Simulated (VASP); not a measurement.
Here is a VASP 6.6.1 calculation.

The input INCAR:

```
PREC = Accurate
ENCUT = 520
EDIFF = 1E-6
ISMEAR = 0
SIGMA = 0.1
LREAL = Auto
LASPH = T
NELM = 100
ALGO = Normal
ISIF = 2
LWAVE = F
LCHARG = F
LDIPOL = T
IDIPOL = 3
DIPOL = 0.5 0.5 0.482
GGA = PE
IVDW = 12
NBANDS = 111
LUSENCCL = F
```

KPOINTS

```
regular mesh
0
Gamma
  4 4 1
```

The input POSCAR:

```
Cu16H3CF
1.0
    5.0393684365      0.0000000000      0.0000000000
    0.0000000000      5.0393684365      0.0000000000
    0.0000000000      0.0000000000     25.0575573915
Cu C F H
16 1 1 3
Direct
    0.2500000000      0.2500000000      0.3192649576
    0.2500000000      0.7500000000      0.3192649576
    0.7500000000      0.2500000000      0.3192649576
    0.7500000000      0.7500000000      0.3192649576
    0.5000000000      0.5000000000      0.3903686877
    0.5000000000      0.0000000000      0.3903686877
    0.0000000000      0.5000000000      0.3903686877
    0.0000000000      0.0000000000      0.3903686877
    0.7493992582      0.7503864576      0.4629989437
    0.7493448413      0.2497813252      0.4629540265
    0.2506419321      0.7502739682      0.4629216511
    0.2506849300      0.2498970352      0.4628700608
    0.0006896614      0.0004468674      0.5327311234
    0.0001270242      0.4999121187      0.5330732553
    0.4994001015      0.0002205397      0.5340689992
    0.4999250083      0.5000271564      0.5333691274
   -0.1711446473     -0.0479129324      0.6592009658
   -0.4414230162      0.0010099162      0.6497016132
   -0.1320151626     -0.0202047509      0.7019542806
   -0.1255754820     -0.2519554607      0.6467947348
   -0.0530855953      0.0930314505      0.6353821673
```

Potentials or basis: VASP PAW PBE potentials, release 64 (Cu, C, F, H).

Run with:

```bash
$ cat potpaw_PBE.64/Cu/POTCAR potpaw_PBE.64/C/POTCAR potpaw_PBE.64/F/POTCAR potpaw_PBE.64/H/POTCAR > POTCAR
$ mpirun -np 1 vasp_std > vasp.out
```

(1) What does it give for the largest force?

(2) What does it give for the dispersion energy per atom?

(3) What does it give for the band gap on the k mesh?

Answers

(1) 0.303 eV/Å.

(2) -0.334 eV.

(3) zero (bands 95 and 96 overlap by 0.93 eV).

Timing: the PBE+D3(BJ) single point behind this (21 atoms in its input) took 7.5 min (wall time) on one NVIDIA H100 GPU, with one MPI rank of AMD EPYC 7R13 (Zen 3). The host and GPU were shared with other jobs.
